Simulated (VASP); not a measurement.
# HfS2 in VASP: single point with PBE+D4

Aim: the single point of HfS2 with PBE+D4.

Program: VASP 6.6.1. These are calculated values, not measurements. Logs are shortened: lines on timing, memory, paths and dates and some standing lists are left out, and cuts for length are marked.

## 1. The cell of the first run

The cell holds a slab with vacuum, 3 atoms: a = 3.664 Å, b = 3.664 Å, c = 23.700 Å, α = 90.00°, β = 90.00°, γ = 120.00°.

## 2. Single point, PBE+D4

Input file INCAR:

```
SYSTEM = HfS2
PREC = Accurate ; ENCUT = 400
EDIFF = 1E-6 ; ISMEAR = 0
SIGMA = 0.04 ; LREAL = .FALSE.
LASPH = .TRUE. ; NELM = 120
ALGO = Normal ; ISIF = 2
LWAVE = .FALSE. ; LCHARG = .TRUE.
LDIPOL = .TRUE. ; IDIPOL = 3
DIPOL = 0.5 0.5 0.370 ; GGA = PE
IVDW = 13 ; LELF = .TRUE.
LVHAR = .TRUE. ; LVACPOTAV = .TRUE.
NBANDS = 18 ; GGA_COMPAT = .FALSE.
NELMDL = -8
```

Input file KPOINTS:

```
regular mesh
0
G
  12 12 1
  0 0 0
```

Input file POSCAR:

```
HfS2
1.0
    3.6643476909      0.0000000000      0.0000000000
   -1.8321738454      3.1734181887      0.0000000000
    0.0000000000      0.0000000000     23.7000000000
S Hf
2 1
Direct
    0.3333333333      0.6666666667      0.3090720523
    0.6666666667      0.3333333333      0.4299962791
    0.0000000000      0.0000000000      0.3695550395
```

Potentials or basis: VASP PAW PBE potentials, release 64 (S, Hf_pv).

Run with:

```
$ cat potpaw_PBE.64/S/POTCAR potpaw_PBE.64/Hf_pv/POTCAR > POTCAR
$ mpirun -np 1 vasp_std > vasp.out
```

OUTCAR:

```text
SYSTEM = HfS2
   PREC = Accurate
   ENCUT = 400
   EDIFF = 1E-6
   ISMEAR = 0
   LREAL = .FALSE.
   LASPH = .TRUE.
   NELM = 120
   ISIF = 2
   GGA = PE
   IVDW = 13
   NELMDL = -8

 ion  position               nearest neighbor table
   1  0.333  0.667  0.309-   3 2.56   3 2.56   3 2.56
   2  0.667  0.333  0.430-   3 2.55   3 2.55   3 2.55
   3  0.000  0.000  0.370-   2 2.55   2 2.55   2 2.55   1 2.56   1 2.56   1 2.56

  LATTYP: Found a hexagonal cell.
 ALAT       =     3.6643476909
 C/A-ratio  =     6.4677268641

  Lattice vectors:

 A1 = (   3.6643476909,   0.0000000000,   0.0000000000)
 A2 = (  -1.8321738454,   3.1734181887,   0.0000000000)
 A3 = (   0.0000000000,   0.0000000000,  23.7000000000)

Analysis of symmetry for initial positions (statically):
=====================================================================
 Subroutine PRICEL returns:
 Original cell was already a primitive cell.

 Routine SETGRP: Setting up the symmetry group for a
 hexagonal supercell.

 Subroutine GETGRP returns: Found  6 space group operations
 (whereof  6 operations were pure point group operations)
 out of a pool of 24 trial point group operations.

The static configuration has the point symmetry C_3v.

Analysis of symmetry for dynamics (positions and initial velocities):
=====================================================================
 Subroutine PRICEL returns:
 Original cell was already a primitive cell.

 Routine SETGRP: Setting up the symmetry group for a
 hexagonal supercell.

 Subroutine GETGRP returns: Found  6 space group operations
 (whereof  6 operations were pure point group operations)
 out of a pool of 24 trial point group operations.

The dynamic configuration has the point symmetry C_3v.

 Subroutine INISYM returns: Found  6 space group operations
 (whereof  6 operations are pure point group operations),
 and found     1 'primitive' translations

----------------------------------------------------------------------------------------

                                     Primitive cell

  volume of cell :     275.5956

  direct lattice vectors                    reciprocal lattice vectors
     3.664347691  0.000000000  0.000000000     0.272899868  0.157558812  0.000000000
    -1.832173845  3.173418189  0.000000000     0.000000000  0.315117624  0.000000000
     0.000000000  0.000000000 23.700000000     0.000000000  0.000000000  0.042194093

  length of vectors
[... 80 lines left out ...]
   EDIFFG = 0.1E-04   stopping-criterion for IOM
   NSW    =      0    number of steps for IOM
   IBRION =     -1    ionic relax: 0-MD 1-quasi-New 2-CG
   NFREE  =      0    steps in history (QN), initial steepest desc. (CG)
   ISIF   =      2    stress and relaxation
   ISYM   =      2    0-nonsym 1-usesym 2-fastsym
   POTIM  = 0.5000    time-step for ionic-motion
   TEBEG  =    0.0;   TEEND  =   0.0 temperature during run
   PSTRESS=    0.0 pullay stress
   NELECT =      22.0000    total number of electrons
   NUPDOWN=      -1.0000    fix difference up-down
   EMIN   =  10.00;   EMAX   =-10.00  energy-range for DOS
   EFERMI =   0.00;   METHOD = LEGACY
   ISMEAR =     0;   SIGMA  =   0.04  broadening in eV -4-tet -1-fermi 0-gaus
   EFERMI_NEDOS =   21; number of points for ismear=-14 and -15
   IALGO  =     38    algorithm
   IMIX   =      4    mixing-type and parameters
     AMIX     =   0.40;   BMIX     =  1.00
     AMIX_MAG =   1.60;   BMIX_MAG =  1.00
  volume/ion in A,a.u.               =      91.87       619.94
  Fermi-wavevector in a.u.,A,eV,Ry     =   0.704896  1.332060  6.760438  0.496878
  Thomas-Fermi vector in A             =   1.790261
   LORBIT       =      0    0 simple, 1 ext, 2 COOP (PROOUT), +10 PAW based schemes
   GGA     = PE    functional components
   LHFCALC =     F    Hartree Fock is set to
   AEXX    =    0.0000 exact exchange contribution
   IVDW    =    13    specifies the selected vdW correction
   LEPSILON=     F    determine dielectric tensor
   LRPA    =     F    only Hartree local field effects (RPA)
 non-spin polarized calculation
 Gauss-broadening in eV      SIGMA  =   0.04
  energy-cutoff  :      400.00
  volume of cell :      275.60
 maximum number of plane-waves:      5046
 NGX is ok and might be reduce to    24
   NGX = 11   NGY = 11   NGZ = 77

 number of electron      22.0000001 magnetization

 dipolmoment           0.000000      0.000000     -0.000209 electrons x Angstroem

 Free energy of the ion-electron system (eV)
  ---------------------------------------------------
  ext. energy  EPLUGINS =         0.00000000
  ---------------------------------------------------
  free energy    TOTEN  =       -22.92067925 eV

  energy without entropy =      -22.92067925  energy(sigma->0) =      -22.92067925

 E-fermi :  -3.9264     XC(G=0):  -2.7759

 val. band max:       -4.1139287886   @ k =   0.0000   0.0000   0.0000
 cond. band min:      -2.7308353340   @ k =   0.5000   0.0000   0.0000
 fundamental gap:      1.3830934546
 Fermi energy:        -3.9263634105

 k-point     1 :       0.0000    0.0000    0.0000
  band No.  band energies     occupation
      1     -34.7771      2.00000
      2     -34.6671      2.00000
      3     -34.6671      2.00000
      4     -16.8288      2.00000
      5     -15.4354      2.00000
      6      -8.0380      2.00000
[... 376 lines left out ...]
      5     -15.4131      2.00000
      6      -7.7685      2.00000
[... 10 lines left out ...]
     17       3.8889      0.00000
     18       5.0249      0.00000

------------------------ aborting loop because EDIFF is reached ----------------------------------------

  DFT-D4 for vdW energy calculation

  Edisp (eV):   -0.57653

  FORCE on cell =-STRESS in cart. coord.  units (eV):
  Direction    XX          YY          ZZ          XY          YZ          ZX
  --------------------------------------------------------------------------------------
  -------------------------------------------------------------------------------------
  Total      -1.00367    -1.00367    -0.20181    -0.00000     0.00000     0.00000
  in kB      -5.83482    -5.83482    -1.17325    -0.00000     0.00000     0.00000
  external pressure =       -4.28 kB  Pullay stress =        0.00 kB

 VOLUME and BASIS-vectors are now :
 -----------------------------------------------------------------------------
  energy-cutoff  :      400.00
  volume of cell :      275.60
      direct lattice vectors                 reciprocal lattice vectors
     3.664347691  0.000000000  0.000000000     0.272899868  0.157558812  0.000000000
    -1.832173845  3.173418189  0.000000000     0.000000000  0.315117624  0.000000000
     0.000000000  0.000000000 23.700000000     0.000000000  0.000000000  0.042194093

 POSITION                                       TOTAL-FORCE (eV/Angst)
 -----------------------------------------------------------------------------------
     -0.00000      2.11561      7.32501         0.000000      0.000000      0.068195
      1.83217      1.05781     10.19091         0.000000     -0.000000     -0.060285
      0.00000      0.00000      8.75845        -0.000000     -0.000000     -0.007909
 -----------------------------------------------------------------------------------
    total drift:                                0.000000     -0.000000      0.000768

  FREE ENERGIE OF THE ION-ELECTRON SYSTEM (eV)
  ---------------------------------------------------
  free  energy   TOTEN  =       -23.4972048483 eV

  energy  without entropy=      -23.4972048483  energy(sigma->0) =      -23.49720485

 vacuum level on the upper side and lower side of the slab         2.326         2.330
```

OSZICAR:

```text
N       E                     dE             d eps       ncg     rms          rms(c)
DAV:   1     0.978763906548E+02    0.97876E+02   -0.84630E+03   836   0.721E+02
DAV:   2    -0.129361028895E+02   -0.11081E+03   -0.10861E+03   904   0.161E+02
DAV:   3    -0.246413191093E+02   -0.11705E+02   -0.11661E+02   954   0.514E+01
[... 18 lines left out ...]
DAV:  22    -0.229206700004E+02   -0.62889E-05   -0.10363E-07   778   0.143E-03    0.461E-03
DAV:  23    -0.229206766857E+02   -0.66853E-05   -0.17148E-07   734   0.149E-03    0.864E-04
DAV:  24    -0.229206781148E+02   -0.14292E-05   -0.25756E-08   736   0.585E-04    0.548E-04
DAV:  25    -0.229206791253E+02   -0.10105E-05   -0.27589E-08   684   0.448E-04    0.647E-05
DAV:  26    -0.229206792456E+02   -0.12033E-06   -0.18158E-09   688   0.147E-04
   1 F= -.23497205E+02 E0= -.23497205E+02  d E =-.884871E-13
```

Wall time 79 s (1 thread of Intel Xeon 8481C, shared host); peak memory 0.29 GiB.

Results:

| Quantity | Value |
| --- | --- |
| Free energy | -23.4972 eV |
| Largest force | 0.068 eV/Å |
| Band gap on the k mesh | 1.38 eV (least direct gap 2.10 eV) |
| Dispersion energy per atom | -0.192 eV |

Forces on the atoms (eV/Å):
```
S    0.000  0.000  0.068
S    0.000  0.000 -0.060
Hf   0.000  0.000 -0.008
```

Caveat: spin-orbit coupling is left out, which moves the levels of the heavy elements.
